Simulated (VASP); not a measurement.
Input of a VASP 6.6.1 run:

File INCAR:

```
ALGO     = Normal         # electronic algorithm
EDIFF    = 1E-6           # SCF threshold, eV
ENCUT    = 600            # plane-wave cutoff, eV
GGA      = PS             # functional
GGA_COMPAT= False        
ISIF     = 2              # what is computed and relaxed
ISMEAR   = 0              # smearing method
LASPH    = True           # aspherical terms in the spheres
LCHARG   = False          # write CHGCAR
LREAL    = False          # projectors in reciprocal space
LWAVE    = False          # write WAVECAR
NBANDS   = 46             # bands
NELM     = 120            # most SCF steps
PREC     = Accurate       # precision mode
SIGMA    = 0.01           # smearing width, eV
```

The input KPOINTS:

```
k-points
0
Gamma
  6 6 6
```

POSCAR

```
ZnCu2SnS4
1.0
   -2.6984920000      2.6984920000      5.3955880000
    2.6984920000     -2.6984920000      5.3955880000
    2.6984920000      2.6984920000     -5.3955880000
Zn Cu Sn S
1 2 1 4
Direct
    0.0000000000      0.0000000000      0.0000000000
    0.2500000000      0.7500000000      0.5000000000
    0.7500000000      0.2500000000      0.5000000000
    0.5000000000      0.5000000000      0.0000000000
    0.8912230000      0.3752970000      0.0000000000
    0.3752970000      0.8912230000      0.0000000000
    0.6247030000      0.6247030000      0.5159260000
    0.1087770000      0.1087770000      0.4840740000
```

Potentials or basis: VASP PAW PBE potentials, release 64 (Zn, Cu, Sn_d, S).

Run with:

```console
$ cat potpaw_PBE.64/Zn/POTCAR potpaw_PBE.64/Cu/POTCAR potpaw_PBE.64/Sn_d/POTCAR potpaw_PBE.64/S/POTCAR > POTCAR
$ mpirun -np 1 vasp_std > vasp.out
```

(1) What does it give for the pressure?

(2) What does it give for the band gap on the k mesh?

(3) Estimate the largest force.

## Answers

(1) -0.6 GPa.

(2) 0.04 eV.

(3) 0.162 eV/Å.

Caveat: semilocal functionals underestimate gaps, and a narrow one can read as zero; the PAW data sets were made with another functional, which shifts forces and pressure a little; spin-orbit coupling is left out, which moves the levels of the heavy elements.

Cost: the PBEsol single point behind this (8 atoms in its input) needed 8.4 min of wall time on one MPI rank of Intel Xeon (Emerald Rapids). The host was shared, so the time is rough.
